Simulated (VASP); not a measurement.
# Pd (P6_3/mmc) in VASP: a series of runs

The runs below take Pd through single point, with PBE.

Everything below comes from runs of VASP 6.6.1. Logs are shortened: lines on timing, memory, paths and dates and some standing lists are left out, and cuts for length are marked.

### Step 1. The cell of the first run

Symmetry: P6_3/mmc, No. 194, hexagonal system. The conventional cell has a = 2.874 Å, b = 2.874 Å, c = 4.778 Å, α = 90.00°, β = 90.00°, γ = 120.00°. Within 3.8 Å of Pd (site symmetry -6m2) lie 12 Pd at 2.87 to 2.91 Å.

This isn't the form of Pd at room conditions, which is fcc.

### Step 2. Single point, PBE, collinear spin (17.08 Å³/atom)

Input file INCAR:

```
  PREC = Accurate
  ENCUT = 520
  EDIFF = 1E-6
  ISMEAR = -1
  SIGMA = 0.05
  LREAL = F
  LASPH = T
  NELM = 150
  ALGO = Normal
  ISIF = 2
  LWAVE = F
  LCHARG = F
  ISPIN = 2
  MAGMOM = 0.15 0.15
  LORBIT = 11
  LMAXMIX = 4
  GGA = PE
  NBANDS = 21
```

Input file KPOINTS:

```
regular mesh
0
Gamma
  14 14 7
```

Input file POSCAR:

```
Pd
1.0
    2.8735220749      0.0000000000      0.0000000000
   -1.4367610374      2.4885431152      0.0000000000
    0.0000000000      0.0000000000      4.7783142005
Pd
2
Direct
    0.6666666667      0.3333333333      0.7500000000
    0.3333333333      0.6666666667      0.2500000000
```

Potentials or basis: VASP PAW PBE potentials, release 64 (Pd).

Started as:

```
cat potpaw_PBE.64/Pd/POTCAR > POTCAR
mpirun -np 1 vasp_std > vasp.out
```

OUTCAR:

```text
PREC = Accurate
   ENCUT = 520
   EDIFF = 1E-6
   ISMEAR = -1
   LREAL = F
   LASPH = T
   NELM = 150
   ISIF = 2
   ISPIN = 2
   LORBIT = 11
   GGA = PE

 ion  position               nearest neighbor table
   1  0.667  0.333  0.750-   2 2.91   2 2.91   2 2.91   2 2.91   2 2.91   2 2.91
   2  0.333  0.667  0.250-   1 2.91   1 2.91   1 2.91   1 2.91   1 2.91   1 2.91

  LATTYP: Found a hexagonal cell.
 ALAT       =     2.8735220749
 C/A-ratio  =     1.6628771507

  Lattice vectors:

 A1 = (   2.8735220749,   0.0000000000,   0.0000000000)
 A2 = (  -1.4367610374,   2.4885431152,   0.0000000000)
 A3 = (   0.0000000000,   0.0000000000,   4.7783142005)

Analysis of symmetry for initial positions (statically):
=====================================================================
 Subroutine PRICEL returns:
 Original cell was already a primitive cell.

 Routine SETGRP: Setting up the symmetry group for a
 hexagonal supercell.

 Subroutine GETGRP returns: Found 24 space group operations
 (whereof 12 operations were pure point group operations)
 out of a pool of 24 trial point group operations.

The static configuration has the point symmetry D_3d.
 The point group associated with its full space group is D_6h.

Analysis of symmetry for dynamics (positions and initial velocities):
=====================================================================
 Subroutine PRICEL returns:
 Original cell was already a primitive cell.

 Routine SETGRP: Setting up the symmetry group for a
 hexagonal supercell.

 Subroutine GETGRP returns: Found 24 space group operations
 (whereof 12 operations were pure point group operations)
 out of a pool of 24 trial point group operations.

The dynamic configuration has the point symmetry D_3d.
 The point group associated with its full space group is D_6h.

Analysis of structural, dynamic, and magnetic symmetry:
=====================================================================
 Subroutine PRICEL returns:
 Original cell was already a primitive cell.

 Routine SETGRP: Setting up the symmetry group for a
 hexagonal supercell.

 Subroutine GETGRP returns: Found 24 space group operations
 (whereof 12 operations were pure point group operations)
 out of a pool of 24 trial point group operations.

The overall configuration has the point symmetry D_3d.
 The point group associated with its full space group is D_6h.

 Subroutine INISYM returns: Found 24 space group operations
 (whereof 12 operations are pure point group operations),
 and found     1 'primitive' translations

----------------------------------------------------------------------------------------

                                     Primitive cell

  volume of cell :      34.1692

  direct lattice vectors                    reciprocal lattice vectors
     2.873522075  0.000000000  0.000000000     0.348004983  0.200920770  0.000000000
    -1.436761037  2.488543115  0.000000000     0.000000000  0.401841541  0.000000000
     0.000000000  0.000000000  4.778314200     0.000000000  0.000000000  0.209278829

  length of vectors
     2.873522075  2.873522075  4.778314200     0.401841541  0.401841541  0.209278829

  position of ions in fractional coordinates (direct lattice)
     0.666666667  0.333333333  0.750000000
     0.333333333  0.666666667  0.250000000

  ion indices of the primitive-cell ions
   primitive index   ion index
                 1           1
                 2           2

----------------------------------------------------------------------------------------

 KPOINTS: regular mesh

Automatic generation of k-mesh.
 Grid dimensions read from file:
 generate k-points for:   14   14    7

 Generating k-lattice:

  Cartesian coordinates                     Fractional coordinates (reciprocal lattice)
     0.024857499  0.014351484  0.000000000     0.071428571 -0.000000000  0.000000000
     0.000000000  0.028702967  0.000000000     0.000000000  0.071428571  0.000000000
     0.000000000  0.000000000  0.029896976     0.000000000  0.000000000  0.142857143

  Length of vectors
     0.028702967  0.028702967  0.029896976

  Shift w.r.t. Gamma in fractional coordinates (k-lattice)
     0.000000000  0.000000000  0.000000000

 Subroutine IBZKPT returns following result:
 ===========================================

 Found     96 irreducible k-points:

 Following reciprocal coordinates:
            Coordinates               Weight
  0.000000  0.000000  0.000000      1.000000
  0.071429  0.000000  0.000000      6.000000
  0.142857  0.000000  0.000000      6.000000
  0.214286  0.000000  0.000000      6.000000
  0.285714  0.000000  0.000000      6.000000
  0.357143 -0.000000  0.000000      6.000000
[... 16 lines left out ...]
  0.285714  0.285714  0.000000      6.000000
  0.357143  0.285714  0.000000      6.000000
 [... further k-points ...]
   k-points           NKPTS =     96   k-points in BZ     NKDIM =     96   number of bands    NBANDS=     21
   number of dos      NEDOS =    301   number of ions     NIONS =      2
   total plane-waves  NPLWV =  20736
   dimension x,y,z NGX =    24 NGY =   24 NGZ =   36
   dimension x,y,z NGXF=    48 NGYF=   48 NGZF=   72
   ions per type =               2
   NGX,Y,Z   is equivalent  to a cutoff of  13.89, 13.89, 12.53 a.u.
   NGXF,Y,Z  is equivalent  to a cutoff of  27.77, 27.77, 25.05 a.u.
 SYSTEM =  unknown system
   PREC   = accura    normal or accurate (medium, high low for compatibility)
   ISTART =      0    job   : 0-new  1-cont  2-samecut
   ICHARG =      2    charge: 1-file 2-atom 10-const
   ISPIN  =      2    spin polarized calculation?
   LNONCOLLINEAR =      F non collinear calculations
   LSORBIT =      F    spin-orbit coupling
   LASPH  =      T    aspherical Exc in radial PAW
   ENCUT  =  520.0 eV  38.22 Ry    6.18 a.u.   5.34  5.34  8.88*2*pi/ulx,y,z
   NELM   =    150;   NELMIN=  2; NELMDL= -5     # of ELM steps
   EDIFF  = 0.1E-05   stopping-criterion for ELM
   LREAL  =      F    real-space projection
   EDIFFG = 0.1E-04   stopping-criterion for IOM
   NSW    =      0    number of steps for IOM
   IBRION =     -1    ionic relax: 0-MD 1-quasi-New 2-CG
   NFREE  =      0    steps in history (QN), initial steepest desc. (CG)
   ISIF   =      2    stress and relaxation
   ISYM   =      2    0-nonsym 1-usesym 2-fastsym
   POTIM  = 0.5000    time-step for ionic-motion
   TEBEG  =    0.0;   TEEND  =   0.0 temperature during run
   PSTRESS=    0.0 pullay stress
   NELECT =      20.0000    total number of electrons
   NUPDOWN=      -1.0000    fix difference up-down
   EMIN   =  10.00;   EMAX   =-10.00  energy-range for DOS
   EFERMI =   0.00;   METHOD = LEGACY
   ISMEAR =    -1;   SIGMA  =   0.05  broadening in eV -4-tet -1-fermi 0-gaus
   EFERMI_NEDOS =   21; number of points for ismear=-14 and -15
   IALGO  =     38    algorithm
   IMIX   =      4    mixing-type and parameters
     AMIX     =   0.40;   BMIX     =  1.00
     AMIX_MAG =   1.60;   BMIX_MAG =  1.00
  volume/ion in A,a.u.               =      17.08       115.29
  Fermi-wavevector in a.u.,A,eV,Ry     =   1.369431  2.587849 25.515552  1.875340
  Thomas-Fermi vector in A             =   2.495307
   LORBIT       =     11    0 simple, 1 ext, 2 COOP (PROOUT), +10 PAW based schemes
   GGA     = PE    functional components
   LHFCALC =     F    Hartree Fock is set to
   AEXX    =    0.0000 exact exchange contribution
   IVDW    =     0    specifies the selected vdW correction
   LEPSILON=     F    determine dielectric tensor
   LRPA    =     F    only Hartree local field effects (RPA)
 spin polarized calculation
  energy-cutoff  :      520.00
  volume of cell :       34.17
 maximum number of plane-waves:       942
 NGX is ok and might be reduce to    24

 number of electron      19.9999997 magnetization       0.8304154

 Free energy of the ion-electron system (eV)
  ---------------------------------------------------
  ext. energy  EPLUGINS =         0.00000000
  ---------------------------------------------------
  free energy    TOTEN  =       -10.24332291 eV

  energy without entropy =      -10.20849741  energy(sigma->0) =      -10.22591016

 E-fermi :   7.5425     XC(G=0): -12.2856

 val. band max:        7.5407843707   @ k =   0.2857   0.1429   0.1429
 cond. band min:       7.5505903427   @ k =   0.1429   0.1429   0.4286
 fundamental gap:      0.0098059719
 Fermi energy:         7.5425160603

 spin component 1

 k-point     1 :       0.0000    0.0000    0.0000
  band No.  band energies     occupation
      1       1.4231      1.00000
      2       3.1273      1.00000
      3       5.0183      1.00000
      4       5.1925      1.00000
      5       5.1925      1.00000
      6       5.4645      1.00000
[... 13 lines left out ...]
     20      30.4556      0.00000
     21      30.8926      0.00000
[... 529 lines left out ...]
 k-point    24 :       0.3571    0.2857    0.0000
  band No.  band energies     occupation
      1       3.7999      1.00000
      2       4.2559      1.00000
      3       4.3204      1.00000
      4       4.8087      1.00000
      5       5.0605      1.00000
      6       5.1822      1.00000
[... 13 lines left out ...]
     20      32.4347      0.00000
     21      34.0930      0.00000

 [... further k-points ...]

 spin component 2

 k-point     1 :       0.0000    0.0000    0.0000
  band No.  band energies     occupation
      1       1.4470      1.00000
      2       3.3444      1.00000
      3       5.3409      1.00000
      4       5.4991      1.00000
      5       5.4991      1.00000
      6       5.7794      1.00000
[... 13 lines left out ...]
     20      30.5186      0.00000
     21      30.9024      0.00000
[... 529 lines left out ...]
 k-point    24 :       0.3571    0.2857    0.0000
  band No.  band energies     occupation
      1       4.0123      1.00000
      2       4.5020      1.00000
      3       4.5499      1.00000
      4       5.0374      1.00000
      5       5.2973      1.00000
      6       5.4172      1.00000
[... 13 lines left out ...]
     20      32.4699      0.00000
     21      34.1005      0.00000

 [... further k-points ...]
[... 5 lines left out ...]
  --------------------------------------------------------------------------------------
  -------------------------------------------------------------------------------------
  Total       -2.7241876     -2.7241876     -2.7357739     -0.0000000      0.0000000     -0.0000000
  in kB     -127.7359598   -127.7359598   -128.2792388     -0.0000000      0.0000000     -0.0000000
  external PRESSURE =    -127.9170528 kB  Pullay stress =       0.0000000 kB

 VOLUME and BASIS-vectors are now :
 -----------------------------------------------------------------------------
  energy-cutoff  :      520.00
  volume of cell :       34.17
      direct lattice vectors                 reciprocal lattice vectors
     2.873522075  0.000000000  0.000000000     0.348004983  0.200920770  0.000000000
    -1.436761037  2.488543115  0.000000000     0.000000000  0.401841541  0.000000000
     0.000000000  0.000000000  4.778314200     0.000000000  0.000000000  0.209278829

 POSITION                                       TOTAL-FORCE (eV/Angst)
 -----------------------------------------------------------------------------------
      1.43676      0.82951      3.58374         0.000000      0.000000      0.000000
     -0.00000      1.65903      1.19458        -0.000000     -0.000000      0.000000
 -----------------------------------------------------------------------------------
    total drift:                                0.000000     -0.000000      0.000000

  FREE ENERGIE OF THE ION-ELECTRON SYSTEM (eV)
  ---------------------------------------------------
  free  energy   TOTEN  =       -10.2433229071 eV

  energy  without entropy=      -10.2084974125  energy(sigma->0) =      -10.22591016

 total charge

# of ion       s       p       d       tot
------------------------------------------
    1        0.419   0.343   8.421   9.183
    2        0.419   0.343   8.421   9.183
--------------------------------------------------
tot          0.839   0.686  16.841  18.366

 magnetization (x)

# of ion       s       p       d       tot
------------------------------------------
    1       -0.001  -0.007   0.428   0.420
    2       -0.001  -0.007   0.428   0.420
--------------------------------------------------
tot         -0.002  -0.014   0.857   0.840
```

Wall time 52 s (1 thread of Intel Xeon Platinum 8488C (Sapphire Rapids), shared host); peak memory 0.23 GiB.

Results:

```yaml
Free_energy: -10.2433 eV
Pressure: -12.8 GPa
Net_moment: 0.83 μB per cell
Site_moments: Pd +0.42 μB
Valence_electrons_inside_the_program's_atomic_spheres: Pd 9.18
```

Levels at points of the mesh, in eV from the Fermi level:
Spin up:
| k point | band 7 | band 8 | band 9 | band 10 | band 11 | band 12 | band 13 | band 14 |
| --- | --- | --- | --- | --- | --- | --- | --- | --- |
| (0.00, 0.00, 0.00) | -2.08 | -1.51 | -1.51 | -0.39 | -0.39 | 1.16 | 5.85 | 16.85 |
| (0.50, 0.00, 0.00) | -1.49 | -0.22 | -0.18 | -0.07 | 2.31 | 3.94 | 8.77 | 9.11 |
Spin down:
| k point | band 8 | band 9 | band 10 | band 11 | band 12 | band 13 |
| --- | --- | --- | --- | --- | --- | --- |
| (0.00, 0.00, 0.00) | -1.24 | -1.24 | -0.09 | -0.09 | 1.15 | 6.06 |
| (0.50, 0.00, 0.00) | 0.11 | 0.13 | 0.29 | 2.46 | 4.10 | 8.85 |

Caveat: the cell stands under tension.

### Step 3. Single point, PBE, collinear spin (18.33 Å³/atom)

This run uses another cell than the first one, of 18.33 Å³/atom.

Input file INCAR:

```
ALGO = Normal
EDIFF = 1E-6
ENCUT = 520
GGA = PE
ISIF = 2
ISMEAR = -1
ISPIN = 2
LASPH = True
LCHARG = True
LELF = True
LMAXMIX = 4
LORBIT = 11
LREAL = False
LVHAR = True
LWAVE = False
MAGMOM = 0.6 0.6
NBANDS = 21
NELM = 150
PREC = Accurate
SIGMA = 0.05
```

Input file KPOINTS:

```
k-points
0
Gamma
  14 14 7
```

Input file POSCAR:

```
Pd
1.0
    2.9415595524      0.0000000000      0.0000000000
   -1.4707797762      2.5474652992      0.0000000000
    0.0000000000      0.0000000000      4.8914521673
Pd
2
Direct
    0.6666666667      0.3333333333      0.7500000000
    0.3333333333      0.6666666667      0.2500000000
```

Potentials or basis: VASP PAW PBE potentials, release 64 (Pd).

Started as:

```
cat potpaw_PBE.64/Pd/POTCAR > POTCAR
mpirun -np 1 vasp_std > vasp.out
```

Wall time 57 s (1 thread of Intel Xeon Platinum 8488C (Sapphire Rapids), shared host); peak memory 0.24 GiB.

The run converged. Its results:

| Property | Result |
| --- | --- |
| Free energy | -10.0049 eV |
| Pressure | -17.6 GPa |
| Net moment | 0.85 μB per cell |
| Site moments | Pd +0.43 μB |
| Valence electrons inside the program's atomic spheres | Pd 9.09 |

Stress tensor (GPa, compression positive):
```
-17.65   0.00   0.00
  0.00 -17.65   0.00
  0.00   0.00 -17.53
```

Levels at points of the mesh, in eV from the Fermi level:
Spin up:
```csv
k point,band 8,band 9,band 10,band 11,band 12,band 13
"(0.00, 0.00, 0.00)",-1.38,-1.38,-0.38,-0.38,1.30,5.40
"(0.50, 0.00, 0.00)",-0.24,-0.21,-0.11,2.23,3.70,8.37
```
Spin down:
```csv
k point,band 7,band 8,band 9,band 10,band 11,band 12,band 13,band 14
"(0.00, 0.00, 0.00)",-1.57,-1.11,-1.11,-0.09,-0.09,1.29,5.61,16.63
"(0.50, 0.00, 0.00)",-1.09,0.10,0.12,0.25,2.38,3.87,8.46,8.81
```

Caveat: the cell stands under tension.

### Step 4. Single point, PBE, collinear spin (18.33 Å³/atom)

This run uses another cell than the first one, of 18.33 Å³/atom.

Input file INCAR:

```
SYSTEM = Pd
  PREC = Accurate
  ENCUT = 520
  EDIFF = 1E-6
  ISMEAR = -1
  SIGMA = 0.05
  LREAL = .False.
  LASPH = .True.
  NELM = 150
  ALGO = Normal
  ISIF = 2
  LWAVE = .False.
  LCHARG = .True.
  ISPIN = 2
  MAGMOM = 0.6 0.6
  LORBIT = 11
  LMAXMIX = 4
  GGA = PE
  LELF = .True.
  LVHAR = .True.
  NBANDS = 21
```

Input file KPOINTS:

```
regular mesh
0
Gamma
  14 14 7
  0 0 0
```

POSCAR is that of step 3.

Started as:

```
cat potpaw_PBE.64/Pd/POTCAR > POTCAR
mpirun -np 1 vasp_std > vasp.out
```

It took 58 s on 1 thread of Intel Xeon Platinum 8488C (Sapphire Rapids), shared host; peak memory 0.24 GiB.

It converged, with:

- Free energy: -10.0049 eV
- Pressure: -17.6 GPa
- Net moment: 0.85 μB per cell
- Site moments: Pd +0.43 μB
- Valence electrons inside the program's atomic spheres: Pd 9.09

Stress tensor (GPa, compression positive):
```
-17.65   0.00   0.00
  0.00 -17.65   0.00
  0.00   0.00 -17.53
```

Levels at points of the mesh, in eV from the Fermi level:
Spin up:
```
           k point  band 7  band 8  band 9  band 10  band 11  band 12  band 13  band 14
(0.00, 0.00, 0.00)   -1.89   -1.38   -1.38    -0.38    -0.38     1.30     5.40    16.65
(0.50, 0.00, 0.00)   -1.32   -0.24   -0.21    -0.11     2.23     3.70     8.37     8.75
```
Spin down:
| k point | band 6 | band 7 | band 8 | band 9 | band 10 | band 11 | band 12 | band 13 | band 14 | band 15 |
| --- | --- | --- | --- | --- | --- | --- | --- | --- | --- | --- |
| (0.00, 0.00, 0.00) | -1.57 | -1.57 | -1.11 | -1.11 | -0.09 | -0.09 | 1.29 | 5.61 | 16.63 | 18.02 |
| (0.50, 0.00, 0.00) | -1.40 | -1.09 | 0.10 | 0.12 | 0.25 | 2.38 | 3.87 | 8.46 | 8.81 | 10.96 |

Caveat: the cell stands under tension.
